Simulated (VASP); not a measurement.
Input of a VASP 6.6.1 run:

File INCAR:

```
SYSTEM = Co4F
  PREC = Accurate
  ENCUT = 520
  EDIFF = 1E-7
  ISMEAR = 0
  SIGMA = 0.1
  LREAL = .FALSE.
  LASPH = .TRUE.
  NELM = 150
  ALGO = Normal
  ISIF = 2
  LWAVE = .FALSE.
  LCHARG = .FALSE.
  ISPIN = 2
  MAGMOM = 2.18 2.18 2.18 2.18 0
  LORBIT = 11
  LMAXMIX = 4
  GGA = PE
  NBANDS = 34
```

Contents of KPOINTS:

```
Automatic mesh
0
G
  6 6 6
  0 0 0
```

POSCAR

```
Co4F
1.0
    4.7940966796      0.0000000000      0.0000000000
   -2.3970483398      4.1518095128      0.0000000000
    0.0000000000      0.0000000000      3.7150999577
Co F
4 1
Direct
    0.5000000000      0.0000000000      0.5000000000
    0.0000000000      0.5000000000      0.5000000000
    0.5000000000      0.5000000000      0.5000000000
    0.0000000000      0.0000000000      0.0000000000
    0.0000000000      0.0000000000      0.5000000000
```

Potentials or basis: VASP PAW PBE potentials, release 64 (Co, F).

Launch:

```console
$ cat potpaw_PBE.64/Co/POTCAR potpaw_PBE.64/F/POTCAR > POTCAR
$ mpirun -np 1 vasp_std > vasp.out
```

(1) What does it give for the site moments?

(2) Predict the net moment.

Results:

(1) Co +2.03, +1.93 (each value once); F +0.12 μB.

(2) 7.97 μB per cell.

Time and hardware: the PBE single point behind this (5 atoms in its input) took 3.1 min of wall time on one MPI rank of Intel Xeon Platinum 8488C (Sapphire Rapids). The host was shared, so the time is rough.
